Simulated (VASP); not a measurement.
A run of VASP 6.6.1:

Contents of INCAR:

```
SYSTEM = Ga3Sb
  ALGO = Normal
  EDIFF = 1E-6
  ENCUT = 520
  GGA = PS
  ISIF = 2
  ISMEAR = 0
  LASPH = .TRUE.
  LCHARG = .FALSE.
  LREAL = .FALSE.
  LWAVE = .FALSE.
  NBANDS = 30
  NELM = 80
  PREC = Accurate
  SIGMA = 0.1
```

KPOINTS

```
k-points
0
G
  2 2 4
  0 0 0
```

The input POSCAR:

```
Ga3Sb
1.0
   -2.1663035178      2.2355012328      4.7837803967
    2.1768057997     -2.1594491492      4.7540546699
    2.1316198708      2.1247655022     -4.7492920627
Ga Sb
3 1
Direct
    0.7334914133      0.2470501042      0.4865546657
    0.2783381382      0.7467488515      0.5360117307
    0.5246407021      0.5064318203      0.0430161733
   -0.0078591349      0.0201597797     -0.0046949989
```

Potentials or basis: VASP PAW PBE potentials, release 64 (Ga_d, Sb).

Launch:

```console
$ cat potpaw_PBE.64/Ga_d/POTCAR potpaw_PBE.64/Sb/POTCAR > POTCAR
$ mpirun -np 1 vasp_std > vasp.out
```

Hardware: 1 thread of Intel(R) Xeon(R) Platinum 8259CL CPU @ 2.50GHz (Skylake/Cascade Lake) (shared host).

Problem. How long does it take, and how much memory?

Solution. Wall time 77 s on 1 thread of Intel(R) Xeon(R) Platinum 8259CL CPU @ 2.50GHz (Skylake/Cascade Lake) (shared host), peak memory 0.25 GiB. Counts: scf iterations 13, k points 12.
